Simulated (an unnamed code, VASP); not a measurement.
**Two plane-wave programs on TiH2**

INCAR

```
SYSTEM = TiH2
PREC = Accurate ; ENCUT = 600
EDIFF = 1E-6 ; ISMEAR = 0
SIGMA = 0.1 ; LREAL = .False.
LASPH = .True. ; NELM = 100
ALGO = Normal ; ISIF = 3
LWAVE = .False. ; LCHARG = .False.
GGA = PS ; IBRION = 2
NSW = 100 ; EDIFFG = -0.005
```

File KPOINTS:

```
Automatic mesh
0
Gamma
  18 18 18
  0 0 0
```

File POSCAR:

```
TiH2
1.0
   -1.5965000000      1.5965000000      2.1335000000
    1.5965000000     -1.5965000000      2.1335000000
    1.5965000000      1.5965000000     -2.1335000000
Ti H
1 2
Direct
    0.0000000000      0.0000000000      0.0000000000
    0.7500000000      0.2500000000      0.5000000000
    0.2500000000      0.7500000000      0.5000000000
```

Input for the unnamed code:

```yaml
crystal:
  lattice:
    - [-1.5965, 1.5965, 2.1335]
    - [1.5965, -1.5965, 2.1335]
    - [1.5965, 1.5965, -2.1335]
  atoms:
    - { symbol: Ti, position: [0.0, 0.0, 0.0] }
    - { symbol: H, position: [0.75, 0.25, 0.5] }
    - { symbol: H, position: [0.25, 0.75, 0.5] }
basis:
  ecutwfc: 420
kpoints:
  mp_grid: { grid: [18, 18, 18] }
hamiltonian:
  xc: pbesol
scf:
  occupations: { method: gaussian, width: 0.1 }
output:
  forces: true
  stress: true
  eigenvalues: true
  write_density: true
  write_potential: true
  elf: true
  volumetric_format: npy
relax:
  adjacent_minimum: "off"
  f_tol: 0.005
  max_steps: 80
  cell: { stress_tol: 0.05 }
```

Alike in both runs: task relaxation of cell and atoms; functional PBEsol; k mesh 18 × 18 × 18; occupations gaussian, width 0.1 eV; no spin polarisation.

|  | VASP | unnamed code |
| --- | --- | --- |
| version | VASP 6.6.1 | unnamed code |
| potentials or method | VASP PAW PBE potentials, release 64 (Ti_sv, H) | scalar-relativistic, plane waves, PAW |
| plane-wave cutoff (eV) | 600 | 420 |
| valence electrons in the cell | 14 | 14 |

```csv
,VASP,unnamed code,unnamed code less VASP
"gap on the k mesh at the Fermi level, each at its own relaxed structure (eV)",none,none,-
relaxed volume (Å³/atom),6.96,6.96,+0.001
relaxed length of the cell vector where the two differ most in proportion (Å),3.054,3.054,+0.0001
```

VASP's potentials were made for PBE, not for PBEsol. A gap of «none» marks a metal or a gap that the smearing closes.

How long it took:

|  | unnamed code | VASP |
| --- | --- | --- |
| wall time | 51 s | not given |
| run on | 1 thread | 1 core |
| processor | Arm Neoverse V2 | AMD EPYC 9R45 (Zen 5) |
| launch command | `dft run input.yaml --threads 1 --pin off --max-ram 3072MiB --backend cpu --events-out ev --progress --plain --runs-dir out` | `mpirun -np 1 vasp_std > vasp.out` |

Each run was timed once on a host shared with other jobs, which can slow it. The unnamed code's time covers its whole relaxation, of 8 steps. The unnamed code was a development build.
